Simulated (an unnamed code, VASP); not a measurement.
## One calculation of GaSb, two programs

```
Ga Sb
1.0
     3.12605    3.12605    0.00000
    -3.12605    3.12605    0.00000
     0.00000    0.00000    6.09118
Ga Sb
2 2
Direct
  0.00000 0.00000 0.00000
  0.50000 0.50000 0.50000
  0.50000 0.00000 0.25000
  0.00000 0.50000 0.75000
```

Alike in both runs: task single point; functional PBE; k mesh 12 × 12 × 8; occupations gaussian, width 0.1 eV; no spin polarisation.

|  | VASP | unnamed code |
| --- | --- | --- |
| version | VASP 6.6.1 | unnamed code |
| potentials or method | VASP PAW PBE potentials, release 64 (Ga_d, Sb) | scalar-relativistic, plane waves, PAW |
| plane-wave cutoff (eV) | 520 | 420 |
| valence electrons in the cell | 36 | 56 |

```tsv
	VASP	unnamed code	unnamed code less VASP
gap on the k mesh at the Fermi level (eV)	0.14	0.14	0.000
least direct gap on the mesh (eV)	0.14	0.14	0.000
pressure (GPa)	0.4	0.3	-0.07
traceless stress, the component that is largest in VASP (GPa)	0.69	0.69	+0.001
```

VASP's potentials hold 36 valence electrons a cell and the unnamed code's 56, so a difference there can come from the potentials and not from the codes.

Neither program's run includes spin-orbit coupling.

Time and hardware:

- unnamed code: 111 s of wall time on 1 thread of an Arm Neoverse V1, started by `dft run input.yaml --threads 1 --pin off --max-ram 2560MiB --backend cpu --events-out ev --progress --plain --runs-dir out`.

Each time is that of a single run on a host shared with other jobs, which can slow it. A run may also have computed things that aren't shown. The unnamed code was a development build.
